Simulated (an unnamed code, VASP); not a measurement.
# One calculation of Pb, two programs

```
Pb
1.0
     0.00000    2.43755    2.43755
     2.43755    0.00000    2.43755
     2.43755    2.43755    0.00000
Pb
1
Direct
  0.00000 0.00000 0.00000
```

Alike in both runs: task single point; functional LDA; k mesh 5 × 5 × 5; occupations fermi-dirac, width 0.1 eV; no spin polarisation.

|  | VASP | unnamed code |
| --- | --- | --- |
| version | VASP 6.6.1 | unnamed code |
| potentials or method | VASP PAW LDA potentials, release 64 (Pb_d), cutoff 520 eV | plane waves (420 eV) with PAW, scalar-relativistic |
| valence electrons in the cell | 14 | 14 |

|  | VASP | unnamed code | unnamed code less VASP |
| --- | --- | --- | --- |
| pressure (GPa) | -0.2 | -0.3 | -0.07 |

LDA's correlation is that of Perdew and Zunger in VASP and of Perdew and Wang (1992) in the unnamed code.

The k mesh is coarse, so the values compare programs but aren't converged. Spin-orbit coupling is off throughout.

Time and hardware:

- unnamed code: 0.61 s of wall time on 2 threads of an Arm Neoverse N1, started by `dft run input.yaml --threads 2 --pin off --max-ram 5120MiB --backend cpu --events-out ev --progress --plain --runs-dir out`.

Each time is that of a single run on a host shared with other jobs, which can slow it. A run may also have computed things that aren't shown. The unnamed code was a development build.
